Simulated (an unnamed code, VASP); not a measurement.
## BiO: VASP beside the unnamed code

The input INCAR:

```
SYSTEM = BiO
ALGO = Normal
EDIFF = 1E-6
ENCUT = 600
GGA = PE
GGA_COMPAT = .False.
ISIF = 2
ISMEAR = -1
LASPH = .True.
LCHARG = .True.
LELF = .True.
LREAL = .False.
LVHAR = .True.
LWAVE = .False.
NBANDS = 18
NELM = 120
PREC = Accurate
SIGMA = 0.02
```

The input KPOINTS:

```
k-points
0
Gamma
  4 4 4
  0 0 0
```

File POSCAR:

```
BiO
1.0
    1.9998985427      1.1546419620      3.1223286876
   -1.9998985427      1.1546419620      3.1223286876
    0.0000000000     -2.3092839240      3.1223286876
Bi O
1 1
Direct
    0.0069950000      0.0094140000      0.0089590000
    0.2705820000      0.2693080000      0.2618830000
```

input.yaml

```yaml
crystal:
  lattice:
    - [1.9998985427, 1.154641962, 3.1223286876]
    - [-1.9998985427, 1.154641962, 3.1223286876]
    - [0.0, -2.309283924, 3.1223286876]
  atoms:
    - { symbol: Bi, position: [0.006995, 0.009414, 0.008959] }
    - { symbol: O, position: [0.270582, 0.269308, 0.261883] }
kpoints:
  mp_grid: { grid: [4, 4, 4] }
scf:
  occupations: { method: fermi_dirac, width: 0.02 }
hamiltonian:
  xc: pbe
  pseudopotentials: { kind: all_electron, lapw: { basis_error: 0.002 } }
output:
  forces: true
  stress: true
  eigenvalues: true
```

Change from the starting cell: atoms moved at random, drawn with an rms of 0.02 Å.

Alike in both runs: task single point; functional PBE; k mesh 4 × 4 × 4; occupations fermi-dirac, width 0.02 eV; no spin polarisation.

|  | VASP | unnamed code |
| --- | --- | --- |
| version | VASP 6.6.1 | unnamed code |
| potentials or method | VASP PAW PBE potentials, release 64 (Bi_d, O), cutoff 600 eV | all-electron LAPW, scalar-relativistic |

The unnamed code gave:

| Item | Value |
| --- | --- |
| gap on the k mesh at the Fermi level (eV) | none |
| pressure (GPa) | 0.5 |
| traceless stress, the component that is largest in VASP (GPa) | -0.20 |
| rms of the force components (eV/Å) | 0.027 |

**Question.** Which values does VASP return?

**Answer.** gap on the k mesh at the Fermi level (eV): none; pressure (GPa): 0.5; traceless stress, the component that is largest in VASP (GPa): -0.21; rms of the force components (eV/Å): 0.028.

Atom by atom the forces differ by 0.001 eV/Å (rms over components). A gap of «none» marks a metal or a gap that the smearing closes. The unnamed code ran all-electron here, and VASP with PAW potentials.

The k mesh is coarse, so the values compare programs but aren't converged. Spin-orbit coupling is off throughout. Noted on the unnamed code's run: the k mesh is thin for a metal, which can move the energy by tens of meV per atom.

How long it took:

|  | VASP | unnamed code |
| --- | --- | --- |
| wall time | not given | 15 s |
| run on | 1 core | 1 thread |
| processor | AMD EPYC 7R13 | Intel Xeon at 2.7 GHz |
| launch command | `mpirun -np 1 vasp_std > vasp.out` | `dft run input.yaml --threads 1 --pin off --max-ram 3072MiB --backend cpu --events-out ev --progress --plain --runs-dir out` |

Each time is that of a single run on a host shared with other jobs, which can slow it. A time includes anything else that the run computed. The unnamed code was a development build. These times show the scale of the cost.
